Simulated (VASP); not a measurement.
Wanted: the native input for a VASP 6.6.1 run.

```yaml
Task: single point
Functional: PBE
Potentials_or_basis: VASP PAW PBE potentials, release 64 (Mg, C)
Cutoff: 600 eV
k_mesh: 6 × 6 × 4
Occupations: gaussian, width 0.1 eV
Spin: no spin polarisation
Dipole_correction: no
Further_INCAR_settings: ALGO = Normal; EDIFF = 1e-06; NBANDS = 20
```

The structure of Mg3C lies in POSCAR:

```
Mg3C
1.0
    5.6885715398      0.0000000000      0.0000000000
   -2.8442857699      4.9264474647      0.0000000000
    0.0000000000      0.0000000000      5.2749241664
Mg C
6 2
Direct
    0.3114380518      0.0000000000      0.2500000000
    0.3114380518      0.3114380518      0.7500000000
    0.0000000000      0.3114380518      0.2500000000
    0.6885619482      0.0000000000      0.7500000000
    0.6885619482      0.6885619482      0.2500000000
    0.0000000000      0.6885619482      0.7500000000
    0.0000000000      0.0000000000      0.0000000000
    0.0000000000      0.0000000000      0.5000000000
```

These files were run (other wordings do the same):

INCAR

```
SYSTEM = Mg3C
ALGO = Normal
EDIFF = 1E-6
ENCUT = 600
GGA = PE
GGA_COMPAT = .FALSE.
ISIF = 2
ISMEAR = 0
LASPH = .TRUE.
LCHARG = .FALSE.
LREAL = .FALSE.
LWAVE = .FALSE.
NBANDS = 20
NELM = 120
PREC = Accurate
SIGMA = 0.1
```

KPOINTS

```
k-points
0
G
  6 6 4
  0 0 0
```

Potentials or basis: VASP PAW PBE potentials, release 64 (Mg, C).

Run with:

```sh
$ cat potpaw_PBE.64/Mg/POTCAR potpaw_PBE.64/C/POTCAR > POTCAR
$ mpirun -np 1 vasp_std > vasp.out
```

Results of the run:

The pressure is -0.2 GPa. The largest force is 0.005 eV/Å. The band gap on the k mesh is zero (bands 10 and 11 overlap by 1.03 eV).

It took 120 s on 1 thread of Intel(R) Xeon(R) Processor (Emerald Rapids), on a shared host, peak memory 0.33 GiB.
